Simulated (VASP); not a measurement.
# Ru2S3 (P4/mmm) in VASP: single point with PBE

Aim: the single point of Ru2S3 with PBE.

All numbers are computed with VASP 6.6.1; they aren't measurements. Logs are shortened: lines on timing, memory, paths and dates and some standing lists are left out, and cuts for length are marked.

### 1 The cell of the first run

The structure is tetragonal, space group P4/mmm (No. 123). The conventional cell has a = 4.738 Å, b = 4.738 Å, c = 4.351 Å, α = 90.00°, β = 90.00°, γ = 90.00°. Within 2.9 Å of Ru (site symmetry mmm) lie 4 S at 2.18 to 2.37 Å. S (site symmetry mmm) has 2 Ru at 2.18 Å within 2.9 Å. S (site symmetry 4/mmm) has 4 Ru at 2.37 Å and 8 S at 3.22 Å within 3.3 Å.

The cell was generated, and may not be a known phase.

### 2 Single point, PBE, collinear spin, ferromagnetic start

INCAR reads:

```
SYSTEM = Ru2S3
  PREC = Accurate
  ENCUT = 500
  EDIFF = 1E-6
  ISMEAR = 0
  SIGMA = 0.15
  LREAL = .FALSE.
  LASPH = .TRUE.
  NELM = 200
  ALGO = Normal
  ISIF = 2
  LWAVE = .FALSE.
  LCHARG = .FALSE.
  ISPIN = 2
  MAGMOM = 1 1 0 0 0
  LORBIT = 11
  LMAXMIX = 4
  GGA = PE
  NBANDS = 35
  GGA_COMPAT = .FALSE.
```

KPOINTS reads:

```
regular mesh
0
G
  3 3 2
  0 0 0
```

POSCAR reads:

```
Ru2S3
1.0
    4.7384555060      0.0000000000      0.0000000000
    0.0000000000      4.7384555060      0.0000000000
    0.0000000000      0.0000000000      4.3506891041
Ru S
2 3
Direct
    0.0000000000      0.5000000000      0.0000000000
    0.5000000000      0.0000000000      0.0000000000
    0.0000000000      0.5000000000      0.5000000000
    0.5000000000      0.0000000000      0.5000000000
    0.5000000000      0.5000000000      0.0000000000
```

Potentials or basis: VASP PAW PBE potentials, release 64 (Ru_pv, S).

The run is started by

```bash
> cat potpaw_PBE.64/Ru_pv/POTCAR potpaw_PBE.64/S/POTCAR > POTCAR
> mpirun -np 1 vasp_std > vasp.out
```

OUTCAR:

```text
SYSTEM = Ru2S3
   PREC = Accurate
   ENCUT = 500
   EDIFF = 1E-6
   ISMEAR = 0
   LREAL = .FALSE.
   LASPH = .TRUE.
   NELM = 200
   ISIF = 2
   ISPIN = 2
   LORBIT = 11
   GGA = PE

 ion  position               nearest neighbor table
   1  0.000  0.500  0.000-   3 2.18   3 2.18   5 2.37   5 2.37   2 3.35   2 3.35   2 3.35   2 3.35

   2  0.500  0.000  0.000-   4 2.18   4 2.18   5 2.37   5 2.37   1 3.35   1 3.35   1 3.35   1 3.35

   3  0.000  0.500  0.500-   1 2.18   1 2.18
   4  0.500  0.000  0.500-   2 2.18   2 2.18
   5  0.500  0.500  0.000-   1 2.37   2 2.37   2 2.37   1 2.37

  LATTYP: Found a simple tetragonal cell.
 ALAT       =     4.7384555060
 C/A-ratio  =     0.9181660772

  Lattice vectors:

 A1 = (   4.7384555060,   0.0000000000,   0.0000000000)
 A2 = (   0.0000000000,   4.7384555060,   0.0000000000)
 A3 = (   0.0000000000,   0.0000000000,   4.3506891041)

Analysis of symmetry for initial positions (statically):
=====================================================================
 Subroutine PRICEL returns:
 Original cell was already a primitive cell.

 Routine SETGRP: Setting up the symmetry group for a
 simple tetragonal supercell.

 Subroutine GETGRP returns: Found 16 space group operations
 (whereof 16 operations were pure point group operations)
 out of a pool of 16 trial point group operations.

The static configuration has the point symmetry D_4h.

Analysis of symmetry for dynamics (positions and initial velocities):
=====================================================================
 Subroutine PRICEL returns:
 Original cell was already a primitive cell.

 Routine SETGRP: Setting up the symmetry group for a
 simple tetragonal supercell.

 Subroutine GETGRP returns: Found 16 space group operations
 (whereof 16 operations were pure point group operations)
 out of a pool of 16 trial point group operations.

The dynamic configuration has the point symmetry D_4h.

Analysis of structural, dynamic, and magnetic symmetry:
=====================================================================
 Subroutine PRICEL returns:
 Original cell was already a primitive cell.

 Routine SETGRP: Setting up the symmetry group for a
 simple tetragonal supercell.

 Subroutine GETGRP returns: Found 16 space group operations
 (whereof 16 operations were pure point group operations)
 out of a pool of 16 trial point group operations.

The overall configuration has the point symmetry D_4h.

 Subroutine INISYM returns: Found 16 space group operations
 (whereof 16 operations are pure point group operations),
 and found     1 'primitive' translations

----------------------------------------------------------------------------------------

                                     Primitive cell

  volume of cell :      97.6859

  direct lattice vectors                    reciprocal lattice vectors
     4.738455506  0.000000000  0.000000000     0.211039230  0.000000000  0.000000000
     0.000000000  4.738455506  0.000000000     0.000000000  0.211039230  0.000000000
     0.000000000  0.000000000  4.350689104     0.000000000  0.000000000  0.229848646

  length of vectors
     4.738455506  4.738455506  4.350689104     0.211039230  0.211039230  0.229848646

  position of ions in fractional coordinates (direct lattice)
     0.000000000  0.500000000  0.000000000
     0.500000000  0.000000000  0.000000000
     0.000000000  0.500000000  0.500000000
     0.500000000  0.000000000  0.500000000
     0.500000000  0.500000000  0.000000000

  ion indices of the primitive-cell ions
   primitive index   ion index
                 1           1
                 2           2
                 3           3
                 4           4
                 5           5

----------------------------------------------------------------------------------------

 KPOINTS: regular mesh

Automatic generation of k-mesh.
 Grid dimensions read from file:
 generate k-points for:    3    3    2

 Generating k-lattice:

  Cartesian coordinates                     Fractional coordinates (reciprocal lattice)
     0.070346410  0.000000000  0.000000000     0.333333333  0.000000000  0.000000000
     0.000000000  0.070346410  0.000000000     0.000000000  0.333333333  0.000000000
     0.000000000  0.000000000  0.114924323     0.000000000  0.000000000  0.500000000

  Length of vectors
     0.070346410  0.070346410  0.114924323

  Shift w.r.t. Gamma in fractional coordinates (k-lattice)
     0.000000000  0.000000000  0.000000000

 Subroutine IBZKPT returns following result:
 ===========================================

 Found      6 irreducible k-points:

 Following reciprocal coordinates:
            Coordinates               Weight
  0.000000  0.000000  0.000000      1.000000
  0.333333  0.000000  0.000000      4.000000
  0.333333  0.333333  0.000000      4.000000
  0.000000  0.000000  0.500000      1.000000
  0.333333  0.000000  0.500000      4.000000
  0.333333  0.333333  0.500000      4.000000
   k-points           NKPTS =      6   k-points in BZ     NKDIM =      6   number of bands    NBANDS=     35
   number of dos      NEDOS =    301   number of ions     NIONS =      5
   total plane-waves  NPLWV =  41472
   dimension x,y,z NGX =    36 NGY =   36 NGZ =   32
   dimension x,y,z NGXF=    72 NGYF=   72 NGZF=   64
   ions per type =               2   3
   NGX,Y,Z   is equivalent  to a cutoff of  12.63, 12.63, 12.23 a.u.
   NGXF,Y,Z  is equivalent  to a cutoff of  25.26, 25.26, 24.46 a.u.
 SYSTEM =  Ru2S3
   PREC   = accura    normal or accurate (medium, high low for compatibility)
   ISTART =      0    job   : 0-new  1-cont  2-samecut
   ICHARG =      2    charge: 1-file 2-atom 10-const
   ISPIN  =      2    spin polarized calculation?
   LNONCOLLINEAR =      F non collinear calculations
   LSORBIT =      F    spin-orbit coupling
   LASPH  =      T    aspherical Exc in radial PAW
   ENCUT  =  500.0 eV  36.75 Ry    6.06 a.u.   8.64  8.64  7.93*2*pi/ulx,y,z
   NELM   =    200;   NELMIN=  2; NELMDL= -5     # of ELM steps
   EDIFF  = 0.1E-05   stopping-criterion for ELM
   LREAL  =      F    real-space projection
   EDIFFG = 0.1E-04   stopping-criterion for IOM
   NSW    =      0    number of steps for IOM
   IBRION =     -1    ionic relax: 0-MD 1-quasi-New 2-CG
   NFREE  =      0    steps in history (QN), initial steepest desc. (CG)
   ISIF   =      2    stress and relaxation
   ISYM   =      2    0-nonsym 1-usesym 2-fastsym
   POTIM  = 0.5000    time-step for ionic-motion
   TEBEG  =    0.0;   TEEND  =   0.0 temperature during run
   PSTRESS=    0.0 pullay stress
   NELECT =      46.0000    total number of electrons
   NUPDOWN=      -1.0000    fix difference up-down
   EMIN   =  10.00;   EMAX   =-10.00  energy-range for DOS
   EFERMI =   0.00;   METHOD = LEGACY
   ISMEAR =     0;   SIGMA  =   0.15  broadening in eV -4-tet -1-fermi 0-gaus
   EFERMI_NEDOS =   21; number of points for ismear=-14 and -15
   IALGO  =     38    algorithm
   IMIX   =      4    mixing-type and parameters
     AMIX     =   0.40;   BMIX     =  1.00
     AMIX_MAG =   1.60;   BMIX_MAG =  1.00
  volume/ion in A,a.u.               =      19.54       131.84
  Fermi-wavevector in a.u.,A,eV,Ry     =   1.273650  2.406850 22.071170  1.622185
  Thomas-Fermi vector in A             =   2.406462
   LORBIT       =     11    0 simple, 1 ext, 2 COOP (PROOUT), +10 PAW based schemes
   GGA     = PE    functional components
   LHFCALC =     F    Hartree Fock is set to
   AEXX    =    0.0000 exact exchange contribution
   IVDW    =     0    specifies the selected vdW correction
   LEPSILON=     F    determine dielectric tensor
   LRPA    =     F    only Hartree local field effects (RPA)
 spin polarized calculation
 Gauss-broadening in eV      SIGMA  =   0.15
  energy-cutoff  :      500.00
  volume of cell :       97.69
 maximum number of plane-waves:      2484
 NGX is ok and might be reduce to    36

 number of electron      45.9999998 magnetization      -0.0036351

 number of electron      45.9999998 magnetization       0.0000098

 Free energy of the ion-electron system (eV)
  ---------------------------------------------------
  ext. energy  EPLUGINS =         0.00000000
  ---------------------------------------------------
  free energy    TOTEN  =       -29.02288520 eV

  energy without entropy =      -28.95679697  energy(sigma->0) =      -28.98984108

 E-fermi :   5.6224     XC(G=0): -10.4071

 val. band max:        5.4343399231   @ k =   0.3333   0.0000   0.0000
 cond. band min:       5.6395027908   @ k =   0.3333   0.3333   0.0000
 fundamental gap:      0.2051628677
 Fermi energy:         5.6223902772

 spin component 1

 k-point     1 :       0.0000    0.0000    0.0000
  band No.  band energies     occupation
      1     -37.4619      1.00000
      2     -37.4531      1.00000
      3     -37.2991      1.00000
      4     -37.2991      1.00000
      5     -36.7111      1.00000
      6     -36.7111      1.00000
[... 27 lines left out ...]
     34      15.0355      0.00000
     35      15.0355      0.00000

 k-point     2 :       0.3333    0.0000    0.0000
  band No.  band energies     occupation
      1     -37.4597      1.00000
      2     -37.4553      1.00000
      3     -37.3002      1.00000
      4     -37.2984      1.00000
      5     -36.7122      1.00000
      6     -36.7119      1.00000
[... 27 lines left out ...]
     34      15.4564      0.00000
     35      16.1025      0.00000
[... 112 lines left out ...]
     34      14.9896      0.00000
     35      15.9925      0.00000

 k-point     6 :       0.3333    0.3333    0.5000
  band No.  band energies     occupation
      1     -37.4670      1.00000
      2     -37.4647      1.00000
      3     -37.3264      1.00000
      4     -37.2731      1.00000
      5     -36.7322      1.00000
      6     -36.6921      1.00000
[... 27 lines left out ...]
     34      15.1187      0.00000
     35      15.7313      0.00000
 Fermi energy:         5.6223902772

 spin component 2

 k-point     1 :       0.0000    0.0000    0.0000
  band No.  band energies     occupation
      1     -37.4619      1.00000
      2     -37.4531      1.00000
      3     -37.2991      1.00000
      4     -37.2991      1.00000
      5     -36.7112      1.00000
      6     -36.7112      1.00000
[... 27 lines left out ...]
     34      15.0354      0.00000
     35      15.0354      0.00000

 k-point     2 :       0.3333    0.0000    0.0000
  band No.  band energies     occupation
      1     -37.4597      1.00000
      2     -37.4553      1.00000
      3     -37.3003      1.00000
      4     -37.2984      1.00000
      5     -36.7122      1.00000
      6     -36.7119      1.00000
[... 27 lines left out ...]
     34      15.4564      0.00000
     35      16.1654      0.00000
[... 112 lines left out ...]
     34      14.9897      0.00000
     35      15.9911      0.00000

 k-point     6 :       0.3333    0.3333    0.5000
  band No.  band energies     occupation
      1     -37.4670      1.00000
      2     -37.4647      1.00000
      3     -37.3265      1.00000
      4     -37.2732      1.00000
      5     -36.7323      1.00000
      6     -36.6921      1.00000
[... 27 lines left out ...]
     34      15.1187      0.00000
     35      15.7313      0.00000

------------------------ aborting loop because EDIFF is reached ----------------------------------------

  FORCE on cell =-STRESS in cart. coord.  units (eV):
  Direction    XX          YY          ZZ          XY          YZ          ZX
  --------------------------------------------------------------------------------------
  -------------------------------------------------------------------------------------
  Total        0.1032375      0.1032375     -0.1423229      0.0000000     -0.0000000      0.0000000
  in kB        1.6932312      1.6932312     -2.3342843      0.0000000     -0.0000000      0.0000000
  external PRESSURE =       0.3507260 kB  Pullay stress =       0.0000000 kB

 VOLUME and BASIS-vectors are now :
 -----------------------------------------------------------------------------
  energy-cutoff  :      500.00
  volume of cell :       97.69
      direct lattice vectors                 reciprocal lattice vectors
     4.738455506  0.000000000  0.000000000     0.211039230  0.000000000  0.000000000
     0.000000000  4.738455506  0.000000000     0.000000000  0.211039230  0.000000000
     0.000000000  0.000000000  4.350689104     0.000000000  0.000000000  0.229848646

 POSITION                                       TOTAL-FORCE (eV/Angst)
 -----------------------------------------------------------------------------------
      0.00000      2.36923      0.00000         0.000000      0.000000      0.000000
      2.36923      0.00000      0.00000         0.000000      0.000000      0.000000
      0.00000      2.36923      2.17534         0.000000      0.000000      0.000000
      2.36923      0.00000      2.17534         0.000000      0.000000      0.000000
      2.36923      2.36923      0.00000         0.000000      0.000000      0.000000
 -----------------------------------------------------------------------------------
    total drift:                                0.000000     -0.000000     -0.000000

  FREE ENERGIE OF THE ION-ELECTRON SYSTEM (eV)
  ---------------------------------------------------
  free  energy   TOTEN  =       -29.0228852026 eV

  energy  without entropy=      -28.9567969672  energy(sigma->0) =      -28.98984108

 total charge

# of ion       s       p       d       tot
------------------------------------------
    1        0.284   6.283   6.022  12.590
    2        0.284   6.283   6.022  12.590
    3        1.348   2.356   0.000   3.705
    4        1.348   2.356   0.000   3.705
    5        1.344   2.281   0.000   3.625
--------------------------------------------------
tot          4.609  19.560  12.045  36.214

 magnetization (x)

# of ion       s       p       d       tot
------------------------------------------
    1        0.000   0.000   0.000   0.000
    2        0.000   0.000   0.000   0.000
    3       -0.000   0.000   0.000   0.000
    4       -0.000   0.000   0.000   0.000
    5        0.000   0.000   0.000   0.000
--------------------------------------------------
tot          0.000   0.000   0.000   0.000
```

Wall time 56 s (1 thread of Intel Xeon 8481C, shared host); peak memory 0.23 GiB.

Results:

```yaml
Free_energy: -29.0229 eV
Pressure: 0.0 GPa
Band_gap_on_the_k_mesh: zero (filled and empty bands overlap)
Net_moment: 0.00 μB per cell
Valence_electrons_inside_the_program's_atomic_spheres: Ru 12.59; S 3.71, 3.62 (each value once)
```

Levels at points of the mesh, in eV from the Fermi level:
Spin up:
| k point | band 20 | band 21 | band 22 | band 23 | band 24 | band 25 |
| --- | --- | --- | --- | --- | --- | --- |
| (0.00, 0.00, 0.00) | -1.66 | -1.48 | -1.48 | -0.53 | -0.22 | -0.22 |
| (0.00, 0.00, 0.50) | -2.06 | -1.49 | 0.03 | 1.05 | 1.05 | 1.67 |
Spin down:
| k point | band 18 | band 19 | band 20 | band 21 | band 22 | band 23 | band 24 | band 25 | band 26 | band 27 |
| --- | --- | --- | --- | --- | --- | --- | --- | --- | --- | --- |
| (0.00, 0.00, 0.00) | -1.67 | -1.66 | -1.66 | -1.48 | -1.48 | -0.53 | -0.22 | -0.22 | 0.02 | 0.13 |
| (0.00, 0.00, 0.50) | -2.76 | -2.57 | -2.06 | -1.49 | 0.03 | 1.05 | 1.05 | 1.67 | 2.23 | 2.23 |

Caveat: the k points lie up to 0.72 Å⁻¹ apart, too coarse for converged energies and pressures of a metal.

The gap in the log of VASP goes by the Fermi energy; the results here count the filled bands.